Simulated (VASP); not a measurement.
# CoSi (WC type) (P-6m2) in VASP: a series of runs

CoSi (WC type) is run at these levels: PBE; tasks: relaxation of shape and atoms at fixed volume.

Everything below comes from runs of VASP 6.6.1. Logs are shortened: lines on timing, memory, paths and dates and some standing lists are left out, and cuts for length are marked.

## 1. The cell of the first run

Symmetry: P-6m2, No. 187, hexagonal system. Conventional cell: a = 2.757 Å, b = 2.757 Å, c = 2.088 Å, α = 90.00°, β = 90.00°, γ = 120.00°. Within 2.5 Å of Co (site symmetry -6m2) lie 6 Si at 1.90 Å and 2 Co at 2.09 Å. Within 2.5 Å of Si (site symmetry -6m2) lie 6 Co at 1.90 Å and 2 Si at 2.09 Å.

## 2. Relaxation of shape and atoms at fixed volume, PBE

Contents of INCAR:

```
ALGO = Normal
EDIFF = 1E-7
EDIFFG = -0.005
ENCUT = 600
GGA = PE
GGA_COMPAT = F
IBRION = 2
ISIF = 4
ISMEAR = -1
LASPH = T
LCHARG = F
LREAL = F
LWAVE = F
NELM = 120
NELMIN = 4
NSW = 50
PREC = Accurate
SIGMA = 0.05
```

Contents of KPOINTS:

```
k-points
0
Gamma
  16 16 14
```

Contents of POSCAR:

```
CoSi
1.0
    2.7572191326      0.0000000000      0.0000000000
   -1.3786095663      2.3878218126      0.0000000000
    0.0000000000      0.0000000000      2.0875876904
Co Si
1 1
Direct
    0.0000000000      0.0000000000      0.0000000000
    0.3333333333      0.6666666667      0.5000000000
```

Potentials or basis: VASP PAW PBE potentials, release 64 (Co, Si).

Launch:

```bash
> cat potpaw_PBE.64/Co/POTCAR potpaw_PBE.64/Si/POTCAR > POTCAR
> mpirun -np 1 vasp_std > vasp.out
```

OUTCAR:

```text
EDIFF = 1E-7
   EDIFFG = -0.005
   ENCUT = 600
   GGA = PE
   IBRION = 2
   ISIF = 4
   ISMEAR = -1
   LASPH = T
   LREAL = F
   NELM = 120
   NELMIN = 4
   NSW = 50
   PREC = Accurate

 ion  position               nearest neighbor table
   1  0.000  0.000  0.000-   2 1.90   2 1.90   2 1.90   2 1.90   2 1.90   2 1.90
   2  0.333  0.667  0.500-   1 1.90   1 1.90   1 1.90   1 1.90   1 1.90   1 1.90

  LATTYP: Found a hexagonal cell.
 ALAT       =     2.7572191326
 C/A-ratio  =     0.7571352112

  Lattice vectors:

 A1 = (   2.7572191326,   0.0000000000,   0.0000000000)
 A2 = (  -1.3786095663,   2.3878218126,   0.0000000000)
 A3 = (   0.0000000000,   0.0000000000,   2.0875876904)

Analysis of symmetry for initial positions (statically):
=====================================================================
 Subroutine PRICEL returns:
 Original cell was already a primitive cell.

 Routine SETGRP: Setting up the symmetry group for a
 hexagonal supercell.

 Subroutine GETGRP returns: Found 12 space group operations
 (whereof 12 operations were pure point group operations)
 out of a pool of 24 trial point group operations.

The static configuration has the point symmetry D_3h.

Analysis of symmetry for dynamics (positions and initial velocities):
=====================================================================
 Subroutine PRICEL returns:
 Original cell was already a primitive cell.

 Routine SETGRP: Setting up the symmetry group for a
 hexagonal supercell.

 Subroutine GETGRP returns: Found 12 space group operations
 (whereof 12 operations were pure point group operations)
 out of a pool of 24 trial point group operations.

The dynamic configuration has the point symmetry D_3h.

 Subroutine INISYM returns: Found 12 space group operations
 (whereof 12 operations are pure point group operations),
 and found     1 'primitive' translations

----------------------------------------------------------------------------------------

                                     Primitive cell

  volume of cell :      13.7442

  direct lattice vectors                    reciprocal lattice vectors
     2.757219133  0.000000000  0.000000000     0.362684267  0.209395859  0.000000000
    -1.378609566  2.387821813  0.000000000     0.000000000  0.418791718  0.000000000
     0.000000000  0.000000000  2.087587690     0.000000000  0.000000000  0.479021794

  length of vectors
     2.757219133  2.757219133  2.087587690     0.418791718  0.418791718  0.479021794

  position of ions in fractional coordinates (direct lattice)
     0.000000000  0.000000000  0.000000000
     0.333333333  0.666666667  0.500000000

  ion indices of the primitive-cell ions
   primitive index   ion index
                 1           1
                 2           2

----------------------------------------------------------------------------------------

 KPOINTS: k-points

Automatic generation of k-mesh.
 Grid dimensions read from file:
 generate k-points for:   16   16   14

 Generating k-lattice:

  Cartesian coordinates                     Fractional coordinates (reciprocal lattice)
     0.022667767  0.013087241  0.000000000     0.062500000  0.000000000  0.000000000
     0.000000000  0.026174482  0.000000000     0.000000000  0.062500000  0.000000000
     0.000000000  0.000000000  0.034215842     0.000000000  0.000000000  0.071428571

  Length of vectors
     0.026174482  0.026174482  0.034215842

  Shift w.r.t. Gamma in fractional coordinates (k-lattice)
     0.000000000  0.000000000  0.000000000

 Subroutine IBZKPT returns following result:
 ===========================================

 Found    240 irreducible k-points:

 Following reciprocal coordinates:
            Coordinates               Weight
  0.000000  0.000000  0.000000      1.000000
  0.062500  0.000000  0.000000      6.000000
  0.125000  0.000000  0.000000      6.000000
  0.187500  0.000000  0.000000      6.000000
  0.250000  0.000000  0.000000      6.000000
  0.312500  0.000000  0.000000      6.000000
[... 16 lines left out ...]
  0.187500  0.187500  0.000000      6.000000
  0.250000  0.187500  0.000000     12.000000
 [... further k-points ...]
   k-points           NKPTS =    240   k-points in BZ     NKDIM =    240   number of bands    NBANDS=     10
   number of dos      NEDOS =    301   number of ions     NIONS =      2
   total plane-waves  NPLWV =  10368
   dimension x,y,z NGX =    24 NGY =   24 NGZ =   18
   dimension x,y,z NGXF=    48 NGYF=   48 NGZF=   36
   ions per type =               1   1
   NGX,Y,Z   is equivalent  to a cutoff of  14.47, 14.47, 14.33 a.u.
   NGXF,Y,Z  is equivalent  to a cutoff of  28.94, 28.94, 28.67 a.u.
 SYSTEM =  unknown system
   PREC   = accura    normal or accurate (medium, high low for compatibility)
   ISTART =      0    job   : 0-new  1-cont  2-samecut
   ICHARG =      2    charge: 1-file 2-atom 10-const
   ISPIN  =      1    spin polarized calculation?
   LNONCOLLINEAR =      F non collinear calculations
   LSORBIT =      F    spin-orbit coupling
   LASPH  =      T    aspherical Exc in radial PAW
   ENCUT  =  600.0 eV  44.10 Ry    6.64 a.u.   5.51  5.51  4.17*2*pi/ulx,y,z
   NELM   =    120;   NELMIN=  4; NELMDL= -5     # of ELM steps
   EDIFF  = 0.1E-06   stopping-criterion for ELM
   LREAL  =      F    real-space projection
   EDIFFG = -.5E-02   stopping-criterion for IOM
   NSW    =     50    number of steps for IOM
   IBRION =      2    ionic relax: 0-MD 1-quasi-New 2-CG
   NFREE  =      1    steps in history (QN), initial steepest desc. (CG)
   ISIF   =      4    stress and relaxation
   ISYM   =      2    0-nonsym 1-usesym 2-fastsym
   POTIM  = 0.5000    time-step for ionic-motion
   TEBEG  =    0.0;   TEEND  =   0.0 temperature during run
   PSTRESS=    0.0 pullay stress
   NELECT =      13.0000    total number of electrons
   NUPDOWN=      -1.0000    fix difference up-down
   EMIN   =  10.00;   EMAX   =-10.00  energy-range for DOS
   EFERMI =   0.00;   METHOD = LEGACY
   ISMEAR =    -1;   SIGMA  =   0.05  broadening in eV -4-tet -1-fermi 0-gaus
   EFERMI_NEDOS =   21; number of points for ismear=-14 and -15
   IALGO  =     38    algorithm
   IMIX   =      4    mixing-type and parameters
     AMIX     =   0.40;   BMIX     =  1.00
     AMIX_MAG =   1.60;   BMIX_MAG =  1.00
  volume/ion in A,a.u.               =       6.87        46.38
  Fermi-wavevector in a.u.,A,eV,Ry     =   1.607003  3.036795 35.136475  2.582458
  Thomas-Fermi vector in A             =   2.703101
   LORBIT       =      0    0 simple, 1 ext, 2 COOP (PROOUT), +10 PAW based schemes
   GGA     = PE    functional components
   LHFCALC =     F    Hartree Fock is set to
   AEXX    =    0.0000 exact exchange contribution
   IVDW    =     0    specifies the selected vdW correction
   LEPSILON=     F    determine dielectric tensor
   LRPA    =     F    only Hartree local field effects (RPA)
 conjugate gradient relaxation of ions
 non-spin polarized calculation
  energy-cutoff  :      600.00
  volume of cell :       13.74
 maximum number of plane-waves:       476
 NGX is ok and might be reduce to    24
   NGX = 11   NGY = 11   NGZ =  9

--------------------------------------- Ionic step        1  -------------------------------------------

 number of electron      12.9999999 magnetization

 Free energy of the ion-electron system (eV)
  ---------------------------------------------------
  ext. energy  EPLUGINS =         0.00000000
  ---------------------------------------------------
  free energy    TOTEN  =        -5.00619517 eV

  energy without entropy =       -5.00156872  energy(sigma->0) =       -5.00388194

------------------------ aborting loop because EDIFF is reached ----------------------------------------

  FORCE on cell =-STRESS in cart. coord.  units (eV):
  Direction    XX          YY          ZZ          XY          YZ          ZX
  --------------------------------------------------------------------------------------
  -------------------------------------------------------------------------------------
  Total       30.2035247     30.2035247     42.0239306      0.0000000     -0.0000000     -0.0000000
  in kB     3520.8723841   3520.8723840   4898.7956895      0.0000000     -0.0000000     -0.0000000
  external PRESSURE =    3980.1801525 kB  Pullay stress =       0.0000000 kB
[... 89 lines left out ...]
  FREE ENERGIE OF THE ION-ELECTRON SYSTEM (eV)
  ---------------------------------------------------
  free  energy   TOTEN  =        -5.7336180201 eV

  energy  without entropy=       -5.7240841965  energy(sigma->0) =       -5.72885111

[... ionic steps 4 to 7 ...]

--------------------------------------- Ionic step        8  -------------------------------------------

 number of electron      12.9999986 magnetization

------------------------ aborting loop because EDIFF is reached ----------------------------------------

  FORCE on cell =-STRESS in cart. coord.  units (eV):
  Direction    XX          YY          ZZ          XY          YZ          ZX
  --------------------------------------------------------------------------------------
  -------------------------------------------------------------------------------------
  Total       24.9506125     24.9506124     24.1663456      0.0000000      0.0000000      0.0000000
  in kB     2908.5321384   2908.5321379   2817.1089148      0.0000000      0.0000000      0.0000000
  external PRESSURE =    2878.0577304 kB  Pullay stress =       0.0000000 kB
[... 57 lines left out ...]
  energy  without entropy=       -8.1124468259  energy(sigma->0) =       -8.11828934

--------------------------------------- Ionic step       10  -------------------------------------------

 number of electron      12.9999983 magnetization

 Free energy of the ion-electron system (eV)
  ---------------------------------------------------
  ext. energy  EPLUGINS =         0.00000000
  ---------------------------------------------------
  free energy    TOTEN  =        -8.12852096 eV

  energy without entropy =       -8.11682959  energy(sigma->0) =       -8.12267527

 E-fermi :  21.2853     XC(G=0): -15.3856

 val. band max:       21.2826062340   @ k =   0.4375   0.0625   0.0000
 cond. band min:      21.2853870277   @ k =   0.3750   0.0625   0.5000
 fundamental gap:      0.0027807937
 Fermi energy:        21.2853430254

 k-point     1 :       0.0000    0.0000    0.0000
  band No.  band energies     occupation
      1       2.2798      2.00000
      2      13.4115      2.00000
      3      15.8818      2.00000
      4      17.8270      2.00000
      5      17.8270      2.00000
      6      19.4640      2.00000
      7      19.4640      2.00000
      8      25.3593      0.00000
      9      35.5333      0.00000
     10      35.5333      0.00000
[... 287 lines left out ...]
 k-point    24 :       0.2500    0.1875    0.0000
  band No.  band energies     occupation
      1       7.5735      2.00000
      2      14.2519      2.00000
      3      14.8025      2.00000
      4      15.3755      2.00000
      5      17.6663      2.00000
      6      20.2289      2.00000
      7      23.3162      0.00000
      8      24.8914      0.00000
      9      24.9923      0.00000
     10      29.5078      0.00000

 [... further k-points ...]
[... 5 lines left out ...]
  --------------------------------------------------------------------------------------
  -------------------------------------------------------------------------------------
  Total       24.7810646     24.7810646     24.7801437      0.0000000     -0.0000000     -0.0000000
  in kB     2888.7676836   2888.7676829   2888.6603286      0.0000000     -0.0000000     -0.0000000
  external PRESSURE =    2888.7318984 kB  Pullay stress =       0.0000000 kB
[... 17 lines left out ...]
  FREE ENERGIE OF THE ION-ELECTRON SYSTEM (eV)
  ---------------------------------------------------
  free  energy   TOTEN  =        -8.1285209604 eV

  energy  without entropy=       -8.1168295894  energy(sigma->0) =       -8.12267527

 reached required accuracy - stopping structural energy minimisation
```

It took 1.9 min on 1 thread of Intel Xeon Platinum 8488C (Sapphire Rapids), shared host; peak memory 0.18 GiB.

What came out:

```
Free energy               : -8.1285 eV
Energy gained by relaxing : 1561.2 meV/atom
Ionic steps               : 10
Pressure after relaxing   : 288.9 GPa
Band gap on the k mesh    : zero (an odd number of electrons rules out a gap without spin polarisation)
```

The path:
```
step  energy change (eV)  largest force (eV/Å)  pressure (GPa)  volume (Å³)
   1              0.0000                0.0000          398.02        13.74
   2             -1.1082                0.0000          350.93        13.74
   3             -0.7274                0.0000          303.61        13.74
   4             -2.2665                0.0000          320.55        13.74
   5             -3.0809                0.0000          285.24        13.74
   6             -3.1178                0.0000          290.38        13.74
   7             -3.1223                0.0000          289.04        13.74
   8             -3.1196                0.0000          287.81        13.74
   9             -3.1179                0.0000          290.37        13.74
  10             -3.1223                0.0000          288.87        13.74
```

Final structure:
```cif
data_structure
_symmetry_space_group_name_H-M 'P 1'
_symmetry_Int_Tables_number 1
_cell_length_a 2.2254
_cell_length_b 2.2254
_cell_length_c 3.2045
_cell_angle_alpha 90.000
_cell_angle_beta 90.000
_cell_angle_gamma 120.000
_cell_volume 13.74
loop_
_atom_site_label
_atom_site_type_symbol
_atom_site_fract_x
_atom_site_fract_y
_atom_site_fract_z
_atom_site_occupancy
Co1 Co 0.00000 0.00000 0.00000 1
Si1 Si 0.33333 0.66667 0.50000 1
```

Caveat: a cell axis changed by over 15 % at a fixed basis, so the end point is rough; the run has no spin polarisation. Spin polarisation is off, so any magnetic state and its effect on volume and gap are missing.

## 3. Relaxation of shape and atoms at fixed volume, PBE

This run uses another cell than the first one, of 8.00 Å³/atom.

Contents of INCAR:

```
SYSTEM = CoSi
PREC = Accurate
ENCUT = 600
EDIFF = 1E-7
ISMEAR = -1
SIGMA = 0.05
LREAL = .False.
LASPH = .True.
NELM = 120
ALGO = Normal
ISIF = 4
LWAVE = .False.
LCHARG = .False.
GGA = PE
IBRION = 2
NSW = 50
EDIFFG = -0.005
GGA_COMPAT = .False.
NELMIN = 4
```

Contents of KPOINTS:

```
Automatic mesh
0
Gamma
  16 16 14
  0 0 0
```

Contents of POSCAR:

```
CoSi
1.0
    2.9000826711      0.0000000000      0.0000000000
   -1.4500413355      2.5115452662      0.0000000000
    0.0000000000      0.0000000000      2.1957547057
Co Si
1 1
Direct
    0.0000000000      0.0000000000      0.0000000000
    0.3333333333      0.6666666667      0.5000000000
```

Potentials or basis: VASP PAW PBE potentials, release 64 (Co, Si).

Launch:

```bash
> cat potpaw_PBE.64/Co/POTCAR potpaw_PBE.64/Si/POTCAR > POTCAR
> mpirun -np 1 vasp_std > vasp.out
```

OUTCAR:

```text
SYSTEM = CoSi
   PREC = Accurate
   ENCUT = 600
   EDIFF = 1E-7
   ISMEAR = -1
   LREAL = .False.
   LASPH = .True.
   NELM = 120
   ISIF = 4
   GGA = PE
   IBRION = 2
   NSW = 50
   EDIFFG = -0.005
   NELMIN = 4

 ion  position               nearest neighbor table
   1  0.000  0.000  0.000-   2 2.00   2 2.00   2 2.00   2 2.00   2 2.00   2 2.00
   2  0.333  0.667  0.500-   1 2.00   1 2.00   1 2.00   1 2.00   1 2.00   1 2.00

  LATTYP: Found a hexagonal cell.
 ALAT       =     2.9000826711
 C/A-ratio  =     0.7571352112

  Lattice vectors:

 A1 = (   2.9000826711,   0.0000000000,   0.0000000000)
 A2 = (  -1.4500413355,   2.5115452662,   0.0000000000)
 A3 = (   0.0000000000,   0.0000000000,   2.1957547057)

Analysis of symmetry for initial positions (statically):
=====================================================================
 Subroutine PRICEL returns:
 Original cell was already a primitive cell.

 Routine SETGRP: Setting up the symmetry group for a
 hexagonal supercell.

 Subroutine GETGRP returns: Found 12 space group operations
 (whereof 12 operations were pure point group operations)
 out of a pool of 24 trial point group operations.

The static configuration has the point symmetry D_3h.

[... 267 lines left out ...]
[... ionic steps 4 to 7 ...]

--------------------------------------- Ionic step        8  -------------------------------------------

 number of electron      13.0000016 magnetization

------------------------ aborting loop because EDIFF is reached ----------------------------------------
[... 67 lines left out ...]
--------------------------------------- Ionic step       10  -------------------------------------------

 number of electron      13.0000013 magnetization

 Free energy of the ion-electron system (eV)
  ---------------------------------------------------
  ext. energy  EPLUGINS =         0.00000000
  ---------------------------------------------------
  free energy    TOTEN  =       -11.05835549 eV

  energy without entropy =      -11.04617474  energy(sigma->0) =      -11.05226512

 E-fermi :  17.9603     XC(G=0): -14.5084

 val. band max:       17.9581364730   @ k =   0.3125   0.1875   0.2857
 cond. band min:      17.9682736886   @ k =   0.3750   0.2500   0.2857
 fundamental gap:      0.0101372155
 Fermi energy:        17.9603216047

 k-point     1 :       0.0000    0.0000    0.0000
  band No.  band energies     occupation
      1       0.6662      2.00000
      2      11.4347      2.00000
      3      13.4628      2.00000
      4      15.1649      2.00000
      5      15.1649      2.00000
      6      16.3444      2.00000
      7      16.3444      2.00000
      8      22.0155      0.00000
      9      31.0658      0.00000
     10      31.0658      0.00000
[... 287 lines left out ...]
 k-point    24 :       0.2500    0.1875    0.0000
  band No.  band energies     occupation
      1       5.4454      2.00000
      2      12.1801      2.00000
      3      12.3625      2.00000
      4      12.9686      2.00000
      5      14.9751      2.00000
      6      17.0674      2.00000
      7      19.6732      0.00000
      8      20.9491      0.00000
      9      21.4175      0.00000
     10      25.1456      0.00000

 [... further k-points ...]
[... 5 lines left out ...]
  --------------------------------------------------------------------------------------
  -------------------------------------------------------------------------------------
  Total       14.3415770     14.3415770     14.3424059      0.0000000      0.0000000     -0.0000000
  in kB     1436.7204760   1436.7204755   1436.8035176      0.0000002      0.0000000     -0.0000000
  external PRESSURE =    1436.7481564 kB  Pullay stress =       0.0000000 kB
[... 17 lines left out ...]
  FREE ENERGIE OF THE ION-ELECTRON SYSTEM (eV)
  ---------------------------------------------------
  free  energy   TOTEN  =       -11.0583554940 eV

  energy  without entropy=      -11.0461747410  energy(sigma->0) =      -11.05226512

 reached required accuracy - stopping structural energy minimisation
```

Wall time 2.2 min (1 thread of Intel Xeon Platinum 8488C (Sapphire Rapids), shared host); peak memory 0.18 GiB.

What came out:

```yaml
Free_energy: -11.0584 eV
Pressure_after_relaxing: 143.7 GPa
Band_gap_on_the_k_mesh: zero (an odd number of electrons rules out a gap without spin polarisation)
```

Final structure:
```cif
data_structure
_symmetry_space_group_name_H-M 'P 1'
_symmetry_Int_Tables_number 1
_cell_length_a 2.3663
_cell_length_b 2.3663
_cell_length_c 3.2982
_cell_angle_alpha 90.000
_cell_angle_beta 90.000
_cell_angle_gamma 120.000
_cell_volume 15.99
loop_
_atom_site_label
_atom_site_type_symbol
_atom_site_fract_x
_atom_site_fract_y
_atom_site_fract_z
_atom_site_occupancy
Co1 Co 0.00000 0.00000 0.00000 1
Si1 Si 0.33333 0.66667 0.50000 1
```

Caveat: a cell axis changed by over 15 % at a fixed basis, so the end point is rough; the run has no spin polarisation.
